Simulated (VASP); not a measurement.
# ScAlN2 (P4/mmm) in VASP: a series of runs

ScAlN2 is run at these levels: PBE, r2SCAN; tasks: single point.

Everything below comes from runs of VASP 6.6.1. Logs are shortened: lines on timing, memory, paths and dates and some standing lists are left out, and cuts for length are marked.

## Step 1: The cell of the first run

It takes space group P4/mmm (No. 123, tetragonal). The conventional cell has a = 3.045 Å, b = 3.045 Å, c = 4.319 Å, α = 90.00°, β = 90.00°, γ = 90.00°. Within 2.8 Å of Sc (site symmetry 4/mmm) lie 6 N at 2.15 to 2.16 Å. N (site symmetry 4/mmm) has 4 Al at 2.15 Å and 2 Sc at 2.16 Å within 2.8 Å. Within 2.8 Å of N (site symmetry 4/mmm) lie 4 Sc at 2.15 Å and 2 Al at 2.16 Å. Within 2.8 Å of Al (site symmetry 4/mmm) lie 6 N at 2.15 to 2.16 Å.

## Step 2: Single point, PBE

Contents of INCAR:

```
ALGO     = Normal         # electronic algorithm
EDIFF    = 1E-6           # SCF threshold, eV
ENCUT    = 520            # plane-wave cutoff, eV
GGA      = PE             # functional
ISIF     = 2              # what is computed and relaxed
ISMEAR   = 0              # smearing method
LASPH    = T              # aspherical terms in the spheres
LCHARG   = F              # write CHGCAR
LREAL    = F              # projectors in reciprocal space
LWAVE    = F              # write WAVECAR
NBANDS   = 20             # bands
NELM     = 60             # most SCF steps
PREC     = Accurate       # precision mode
SIGMA    = 0.01           # smearing width, eV
```

Contents of KPOINTS:

```
k-points
0
Gamma
  4 4 4
```

Contents of POSCAR:

```
ScAlN2
1.0
    3.0446085440      0.0000000000      0.0000000000
    0.0000000000      3.0446085440      0.0000000000
    0.0000000000      0.0000000000      4.3189807810
Sc N Al
1 2 1
Direct
    0.0000000000      0.0000000000      0.0000000000
    0.0000000000      0.0000000000      0.5000000000
    0.5000000000      0.5000000000      0.0000000000
    0.5000000000      0.5000000000      0.5000000000
```

Potentials or basis: VASP PAW PBE potentials, release 64 (Sc_sv, N, Al).

The run is started by

```console
> cat potpaw_PBE.64/Sc_sv/POTCAR potpaw_PBE.64/N/POTCAR potpaw_PBE.64/Al/POTCAR > POTCAR
> mpirun -np 1 vasp_std > vasp.out
```

OUTCAR:

```text
EDIFF = 1E-6
   ENCUT = 520
   GGA = PE
   ISIF = 2
   ISMEAR = 0
   LASPH = T
   LREAL = F
   NELM = 60
   PREC = Accurate

 ion  position               nearest neighbor table
   1  0.000  0.000  0.000-   3 2.15   3 2.15   3 2.15   3 2.15   2 2.16   2 2.16   4 3.05   4 3.05
                             4 3.05   4 3.05   4 3.05   4 3.05   4 3.05   4 3.05
   2  0.000  0.000  0.500-   4 2.15   4 2.15   4 2.15   4 2.15   1 2.16   1 2.16
   3  0.500  0.500  0.000-   1 2.15   1 2.15   1 2.15   1 2.15   4 2.16   4 2.16
   4  0.500  0.500  0.500-   2 2.15   2 2.15   2 2.15   2 2.15   3 2.16   3 2.16   1 3.05   1 3.05
                             1 3.05   1 3.05   1 3.05   1 3.05   1 3.05   1 3.05

  LATTYP: Found a simple tetragonal cell.
 ALAT       =     3.0446085440
 C/A-ratio  =     1.4185668596

  Lattice vectors:

 A1 = (   3.0446085440,   0.0000000000,   0.0000000000)
 A2 = (   0.0000000000,   3.0446085440,   0.0000000000)
 A3 = (   0.0000000000,   0.0000000000,   4.3189807810)

Analysis of symmetry for initial positions (statically):
=====================================================================
 Subroutine PRICEL returns:
 Original cell was already a primitive cell.

 Routine SETGRP: Setting up the symmetry group for a
 simple tetragonal supercell.

 Subroutine GETGRP returns: Found 16 space group operations
 (whereof 16 operations were pure point group operations)
 out of a pool of 16 trial point group operations.

The static configuration has the point symmetry D_4h.

Analysis of symmetry for dynamics (positions and initial velocities):
=====================================================================
 Subroutine PRICEL returns:
 Original cell was already a primitive cell.

 Routine SETGRP: Setting up the symmetry group for a
 simple tetragonal supercell.

 Subroutine GETGRP returns: Found 16 space group operations
 (whereof 16 operations were pure point group operations)
 out of a pool of 16 trial point group operations.

The dynamic configuration has the point symmetry D_4h.

 Subroutine INISYM returns: Found 16 space group operations
 (whereof 16 operations are pure point group operations),
 and found     1 'primitive' translations

----------------------------------------------------------------------------------------

                                     Primitive cell

  volume of cell :      40.0354

  direct lattice vectors                    reciprocal lattice vectors
     3.044608544  0.000000000  0.000000000     0.328449449  0.000000000  0.000000000
     0.000000000  3.044608544  0.000000000     0.000000000  0.328449449  0.000000000
     0.000000000  0.000000000  4.318980781     0.000000000  0.000000000  0.231536108

  length of vectors
     3.044608544  3.044608544  4.318980781     0.328449449  0.328449449  0.231536108

  position of ions in fractional coordinates (direct lattice)
     0.000000000  0.000000000  0.000000000
     0.000000000  0.000000000  0.500000000
     0.500000000  0.500000000  0.000000000
     0.500000000  0.500000000  0.500000000

  ion indices of the primitive-cell ions
   primitive index   ion index
                 1           1
                 2           2
                 3           3
                 4           4

----------------------------------------------------------------------------------------

 KPOINTS: k-points

Automatic generation of k-mesh.
 Grid dimensions read from file:
 generate k-points for:    4    4    4

 Generating k-lattice:

  Cartesian coordinates                     Fractional coordinates (reciprocal lattice)
     0.082112362  0.000000000  0.000000000     0.250000000  0.000000000  0.000000000
     0.000000000  0.082112362  0.000000000     0.000000000  0.250000000  0.000000000
     0.000000000  0.000000000  0.057884027     0.000000000  0.000000000  0.250000000

  Length of vectors
     0.082112362  0.082112362  0.057884027

  Shift w.r.t. Gamma in fractional coordinates (k-lattice)
     0.000000000  0.000000000  0.000000000

 Subroutine IBZKPT returns following result:
 ===========================================

 Found     18 irreducible k-points:

 Following reciprocal coordinates:
            Coordinates               Weight
  0.000000  0.000000  0.000000      1.000000
  0.250000  0.000000  0.000000      4.000000
  0.500000  0.000000  0.000000      2.000000
  0.250000  0.250000  0.000000      4.000000
  0.500000  0.250000  0.000000      4.000000
  0.500000  0.500000  0.000000      1.000000
[... 10 lines left out ...]
  0.500000  0.250000  0.500000      4.000000
  0.500000  0.500000  0.500000      1.000000
   k-points           NKPTS =     18   k-points in BZ     NKDIM =     18   number of bands    NBANDS=     20
   number of dos      NEDOS =    301   number of ions     NIONS =      4
   total plane-waves  NPLWV =  18432
   dimension x,y,z NGX =    24 NGY =   24 NGZ =   32
   dimension x,y,z NGXF=    48 NGYF=   48 NGZF=   64
   ions per type =               1   2   1
   NGX,Y,Z   is equivalent  to a cutoff of  13.10, 13.10, 12.32 a.u.
   NGXF,Y,Z  is equivalent  to a cutoff of  26.21, 26.21, 24.63 a.u.
 SYSTEM =  unknown system
   PREC   = accura    normal or accurate (medium, high low for compatibility)
   ISTART =      0    job   : 0-new  1-cont  2-samecut
   ICHARG =      2    charge: 1-file 2-atom 10-const
   ISPIN  =      1    spin polarized calculation?
   LNONCOLLINEAR =      F non collinear calculations
   LSORBIT =      F    spin-orbit coupling
   LASPH  =      T    aspherical Exc in radial PAW
   ENCUT  =  520.0 eV  38.22 Ry    6.18 a.u.   5.66  5.66  8.03*2*pi/ulx,y,z
   NELM   =     60;   NELMIN=  2; NELMDL= -5     # of ELM steps
   EDIFF  = 0.1E-05   stopping-criterion for ELM
   LREAL  =      F    real-space projection
   EDIFFG = 0.1E-04   stopping-criterion for IOM
   NSW    =      0    number of steps for IOM
   IBRION =     -1    ionic relax: 0-MD 1-quasi-New 2-CG
   NFREE  =      0    steps in history (QN), initial steepest desc. (CG)
   ISIF   =      2    stress and relaxation
   ISYM   =      2    0-nonsym 1-usesym 2-fastsym
   POTIM  = 0.5000    time-step for ionic-motion
   TEBEG  =    0.0;   TEEND  =   0.0 temperature during run
   PSTRESS=    0.0 pullay stress
   NELECT =      24.0000    total number of electrons
   NUPDOWN=      -1.0000    fix difference up-down
   EMIN   =  10.00;   EMAX   =-10.00  energy-range for DOS
   EFERMI =   0.00;   METHOD = LEGACY
   ISMEAR =     0;   SIGMA  =   0.01  broadening in eV -4-tet -1-fermi 0-gaus
   EFERMI_NEDOS =   21; number of points for ismear=-14 and -15
   IALGO  =     38    algorithm
   IMIX   =      4    mixing-type and parameters
     AMIX     =   0.40;   BMIX     =  1.00
     AMIX_MAG =   1.60;   BMIX_MAG =  1.00
  volume/ion in A,a.u.               =      10.01        67.54
  Fermi-wavevector in a.u.,A,eV,Ry     =   1.380375  2.608531 25.925030  1.905436
  Thomas-Fermi vector in A             =   2.505258
   LORBIT       =      0    0 simple, 1 ext, 2 COOP (PROOUT), +10 PAW based schemes
   GGA     = PE    functional components
   LHFCALC =     F    Hartree Fock is set to
   AEXX    =    0.0000 exact exchange contribution
   IVDW    =     0    specifies the selected vdW correction
   LEPSILON=     F    determine dielectric tensor
   LRPA    =     F    only Hartree local field effects (RPA)
 non-spin polarized calculation
 Gauss-broadening in eV      SIGMA  =   0.01
  energy-cutoff  :      520.00
  volume of cell :       40.04
 maximum number of plane-waves:      1092
 NGX is ok and might be reduce to    24
   NGX = 11   NGY = 11   NGZ = 17

 number of electron      24.0000009 magnetization

 Free energy of the ion-electron system (eV)
  ---------------------------------------------------
  ext. energy  EPLUGINS =         0.00000000
  ---------------------------------------------------
  free energy    TOTEN  =       -32.10361659 eV

  energy without entropy =      -32.10361659  energy(sigma->0) =      -32.10361659

 E-fermi :   7.6527     XC(G=0): -12.0024

 val. band max:        7.5451779235   @ k =   0.0000   0.0000   0.0000
 cond. band min:       8.1870615196   @ k =   0.0000   0.0000   0.0000
 fundamental gap:      0.6418835961
 Fermi energy:         7.6526678370

 k-point     1 :       0.0000    0.0000    0.0000
  band No.  band energies     occupation
      1     -40.2745      2.00000
      2     -19.0732      2.00000
      3     -18.7798      2.00000
      4     -18.7798      2.00000
      5      -8.1428      2.00000
      6      -5.7516      2.00000
[... 12 lines left out ...]
     19      15.3994      0.00000
     20      17.7016      0.00000

 k-point     2 :       0.2500    0.0000    0.0000
  band No.  band energies     occupation
      1     -40.2457      2.00000
      2     -19.0979      2.00000
      3     -19.0406      2.00000
      4     -18.7390      2.00000
      5      -7.4401      2.00000
      6      -5.4032      2.00000
[... 12 lines left out ...]
     19      16.5263      0.00000
     20      18.3428      0.00000

 k-point     3 :       0.5000    0.0000    0.0000
  band No.  band energies     occupation
      1     -40.2168      2.00000
      2     -19.3963      2.00000
      3     -19.0077      2.00000
      4     -18.6977      2.00000
      5      -6.4045      2.00000
      6      -5.3092      2.00000
[... 12 lines left out ...]
     19      16.7595      0.00000
     20      16.9609      0.00000

 k-point     4 :       0.2500    0.2500    0.0000
  band No.  band energies     occupation
      1     -40.2179      2.00000
      2     -19.0612      2.00000
      3     -19.0109      2.00000
      4     -18.9958      2.00000
      5      -6.9017      2.00000
      6      -5.3886      2.00000
[... 291 lines left out ...]
 k-point    17 :       0.5000    0.2500    0.5000
  band No.  band energies     occupation
      1     -40.1890      2.00000
      2     -19.2980      2.00000
      3     -19.0395      2.00000
      4     -18.9549      2.00000
      5      -5.5372      2.00000
      6      -5.4303      2.00000
[... 12 lines left out ...]
     19      15.9082      0.00000
     20      15.9970      0.00000

 k-point    18 :       0.5000    0.5000    0.5000
  band No.  band energies     occupation
      1     -40.1621      2.00000
      2     -19.2035      2.00000
      3     -19.2035      2.00000
      4     -19.0081      2.00000
      5      -5.9732      2.00000
      6      -4.9725      2.00000
[... 12 lines left out ...]
     19      16.8042      0.00000
     20      16.9071      0.00000

------------------------ aborting loop because EDIFF is reached ----------------------------------------

  FORCE on cell =-STRESS in cart. coord.  units (eV):
  Direction    XX          YY          ZZ          XY          YZ          ZX
  --------------------------------------------------------------------------------------
  -------------------------------------------------------------------------------------
  Total        1.2239349      1.2239349      0.9876630      0.0000000      0.0000000      0.0000000
  in kB       48.9806693     48.9806693     39.5253005      0.0000000      0.0000000      0.0000000
  external PRESSURE =      45.8288797 kB  Pullay stress =       0.0000000 kB

 VOLUME and BASIS-vectors are now :
 -----------------------------------------------------------------------------
  energy-cutoff  :      520.00
  volume of cell :       40.04
      direct lattice vectors                 reciprocal lattice vectors
     3.044608544  0.000000000  0.000000000     0.328449449  0.000000000  0.000000000
     0.000000000  3.044608544  0.000000000     0.000000000  0.328449449  0.000000000
     0.000000000  0.000000000  4.318980781     0.000000000  0.000000000  0.231536108

 POSITION                                       TOTAL-FORCE (eV/Angst)
 -----------------------------------------------------------------------------------
      0.00000      0.00000      0.00000         0.000000      0.000000      0.000000
      0.00000      0.00000      2.15949         0.000000      0.000000      0.000000
      1.52230      1.52230      0.00000         0.000000      0.000000      0.000000
      1.52230      1.52230      2.15949         0.000000      0.000000      0.000000
 -----------------------------------------------------------------------------------
    total drift:                                0.000000     -0.000000     -0.000000

  FREE ENERGIE OF THE ION-ELECTRON SYSTEM (eV)
  ---------------------------------------------------
  free  energy   TOTEN  =       -32.1036165926 eV

  energy  without entropy=      -32.1036165926  energy(sigma->0) =      -32.10361659
```

Run time: 22 s. Hardware: 1 thread of AMD EPYC 7R43 (Zen 3), shared host; peak memory 0.12 GiB.

What came out:

* Free energy: -32.1036 eV
* Pressure: 4.6 GPa
* Band gap on the k mesh: 0.64 eV, direct

Caveat: the k points lie up to 0.52 Å⁻¹ apart. As with any semilocal functional, this PBE gap is likely too small.

## Step 3: Single point, r2SCAN

POSCAR is that of step 2.

Contents of INCAR.step1:

```
SYSTEM = ScAlN2
PREC = Accurate ; ENCUT = 520
ISMEAR = 0 ; SIGMA = 0.01
LREAL = .FALSE. ; LASPH = .TRUE.
NELM = 60 ; NBANDS = 20
GGA = PE ; ALGO = Normal
EDIFF = 1E-4 ; LWAVE = .TRUE.
LCHARG = .FALSE.
```

Contents of INCAR.step2:

```
SYSTEM = ScAlN2
PREC = Accurate ; ENCUT = 520
EDIFF = 1E-6 ; ISMEAR = 0
SIGMA = 0.01 ; LREAL = .FALSE.
LASPH = .TRUE. ; NELM = 60
ALGO = Normal ; ISIF = 2
LWAVE = .FALSE. ; LCHARG = .FALSE.
METAGGA = R2SCAN ; LMIXTAU = .TRUE.
NBANDS = 20 ; ISTART = 1
```

Contents of KPOINTS:

```
regular mesh
0
G
  4 4 4
  0 0 0
```

Potentials or basis: VASP PAW PBE potentials, release 64 (Sc_sv, N, Al).

The run is started by

```console
> cat potpaw_PBE.64/Sc_sv/POTCAR potpaw_PBE.64/N/POTCAR potpaw_PBE.64/Al/POTCAR > POTCAR
> cp INCAR.step1 INCAR
> mpirun -np 1 vasp_std > vasp.out
> cp INCAR.step2 INCAR
> mpirun -np 1 vasp_std > vasp.out
```

OUTCAR:

```text
SYSTEM = ScAlN2
   PREC = Accurate
   ENCUT = 520
   EDIFF = 1E-6
   ISMEAR = 0
   LREAL = .FALSE.
   LASPH = .TRUE.
   NELM = 60
   ISIF = 2
   METAGGA = R2SCAN
   ISTART = 1

 ion  position               nearest neighbor table
   1  0.000  0.000  0.000-   3 2.15   3 2.15   3 2.15   3 2.15   2 2.16   2 2.16   4 3.05   4 3.05
                             4 3.05   4 3.05   4 3.05   4 3.05   4 3.05   4 3.05
   2  0.000  0.000  0.500-   4 2.15   4 2.15   4 2.15   4 2.15   1 2.16   1 2.16
[... 611 lines left out ...]
  --------------------------------------------------------------------------------------
  -------------------------------------------------------------------------------------
  Total        0.4309067      0.4309067      0.1273295      0.0000000      0.0000000      0.0000000
  in kB       17.2444608     17.2444608      5.0956018      0.0000000      0.0000000      0.0000000
  external PRESSURE =      13.1948411 kB  Pullay stress =       0.0000000 kB

 VOLUME and BASIS-vectors are now :
 -----------------------------------------------------------------------------
  energy-cutoff  :      520.00
  volume of cell :       40.04
      direct lattice vectors                 reciprocal lattice vectors
     3.044608544  0.000000000  0.000000000     0.328449449  0.000000000  0.000000000
     0.000000000  3.044608544  0.000000000     0.000000000  0.328449449  0.000000000
     0.000000000  0.000000000  4.318980781     0.000000000  0.000000000  0.231536108

 POSITION                                       TOTAL-FORCE (eV/Angst)
 -----------------------------------------------------------------------------------
      0.00000      0.00000      0.00000         0.000000      0.000000      0.000000
      0.00000      0.00000      2.15949         0.000000      0.000000      0.000000
      1.52230      1.52230      0.00000         0.000000      0.000000      0.000000
      1.52230      1.52230      2.15949         0.000000      0.000000      0.000000
 -----------------------------------------------------------------------------------
    total drift:                                0.000000     -0.000000     -0.000000

  FREE ENERGIE OF THE ION-ELECTRON SYSTEM (eV)
  ---------------------------------------------------
  free  energy   TOTEN  =       -42.8529704415 eV

  energy  without entropy=      -42.8529704415  energy(sigma->0) =      -42.85297044
```

OUTCAR.step1:

```text
SYSTEM = ScAlN2
   PREC = Accurate
   ENCUT = 520
   ISMEAR = 0
   LREAL = .FALSE.
   LASPH = .TRUE.
[... 637 lines left out ...]
      0.00000      0.00000      2.15949         0.000000      0.000000      0.000000
      1.52230      1.52230      0.00000         0.000000      0.000000      0.000000
      1.52230      1.52230      2.15949         0.000000      0.000000      0.000000
 -----------------------------------------------------------------------------------
    total drift:                                0.000000     -0.000000     -0.000000

  FREE ENERGIE OF THE ION-ELECTRON SYSTEM (eV)
  ---------------------------------------------------
  free  energy   TOTEN  =       -32.1036165506 eV

  energy  without entropy=      -32.1036165506  energy(sigma->0) =      -32.10361655
```

OSZICAR.step1:

```text
N       E                     dE             d eps       ncg     rms          rms(c)
DAV:   1     0.202832473600E+03    0.20283E+03   -0.11154E+04   720   0.125E+03
DAV:   2    -0.170590175622E+02   -0.21989E+03   -0.21320E+03   760   0.374E+02
DAV:   3    -0.376175809818E+02   -0.20559E+02   -0.19422E+02  1044   0.106E+02
DAV:   4    -0.383420679195E+02   -0.72449E+00   -0.72291E+00  1116   0.197E+01
DAV:   5    -0.383479413767E+02   -0.58735E-02   -0.58720E-02   988   0.176E+00    0.184E+01
DAV:   6    -0.321602128849E+02    0.61877E+01   -0.25151E+01  1152   0.435E+01    0.752E+00
DAV:   7    -0.321550862457E+02    0.51266E-02   -0.12323E+00   972   0.827E+00    0.520E+00
DAV:   8    -0.321097175397E+02    0.45369E-01   -0.20021E-01  1124   0.417E+00    0.877E-01
DAV:   9    -0.321039920270E+02    0.57255E-02   -0.13651E-02   908   0.810E-01    0.407E-01
DAV:  10    -0.321038952789E+02    0.96748E-04   -0.93697E-03  1136   0.915E-01    0.233E-01
DAV:  11    -0.321036174793E+02    0.27780E-03   -0.97929E-04  1092   0.269E-01    0.388E-02
DAV:  12    -0.321036165506E+02    0.92868E-06   -0.46622E-05   496   0.688E-02
   1 F= -.32103617E+02 E0= -.32103617E+02  d E =-.421734E-55
```

Wall time 87 s (1 thread of AMD EPYC 7R43 (Zen 3), shared host); peak memory 0.13 GiB.

Results:

* Free energy: -42.8530 eV
* Pressure: 1.3 GPa
* Band gap on the k mesh: 1.10 eV, direct

Caveat: the k points lie up to 0.52 Å⁻¹ apart; the PAW data sets were made with another functional, which shifts forces and pressure a little. r2SCAN opens gaps a little over a GGA but as a rule still falls short of measured ones.
